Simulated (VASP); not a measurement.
A run of VASP 6.6.1 is set up as follows.

Contents of INCAR:

```
PREC     = Accurate       # precision mode
ENCUT    = 520            # plane-wave cutoff, eV
EDIFF    = 1E-7           # SCF threshold, eV
ISMEAR   = -1             # smearing method
SIGMA    = 0.1            # smearing width, eV
LREAL    = F              # projectors in reciprocal space
LASPH    = T              # aspherical terms in the spheres
NELM     = 100            # most SCF steps
ALGO     = Normal         # electronic algorithm
ISIF     = 2              # what is computed and relaxed
LWAVE    = F              # write WAVECAR
LCHARG   = F              # write CHGCAR
GGA      = B5             # functional
ALDAX    = 1.0          
AGGAX    = 1.0          
AGGAC    = 1.0          
ALDAC    = 0.0          
NBANDS   = 54             # bands
```

KPOINTS

```
Automatic mesh
0
Gamma
  7 7 7
```

The input POSCAR:

```
Cu
1.0
    4.7090859419      0.0000000000      0.0000000000
    0.0000000000      4.7090859419      0.0000000000
    0.0000000000      0.0000000000      4.7090859419
Cu
8
Direct
    1.0000000000      1.0000000000      1.0000000000
    0.5000000000      0.5000000000      0.5000000000
    0.2500000000      0.0000000000      0.5000000000
    0.7500000000      0.0000000000      0.5000000000
    0.5000000000      0.2500000000      0.0000000000
    0.5000000000      0.7500000000      0.0000000000
    1.0000000000      0.5000000000      0.2500000000
    1.0000000000      0.5000000000      0.7500000000
```

Potentials or basis: VASP PAW PBE potentials, release 64 (Cu).

Launch:

```console
$ cat potpaw_PBE.64/Cu/POTCAR > POTCAR
$ mpirun -np 1 vasp_std > vasp.out
```

**Question.** What does it give for the band gap on the k mesh?

**Answer.** Zero (bands 44 and 45 overlap by 1.45 eV).

**Question.** What does it give for the pressure?

**Answer.** 0.5 GPa.

Caveat: the PAW data sets were made with another functional, which shifts forces and pressure a little.

Time and hardware: the BLYP single point behind this (8 atoms in its input) took 2.5 min of wall time on one MPI rank of Intel Xeon Platinum 8488C (Sapphire Rapids). The host was shared with other jobs, which can slow a run.
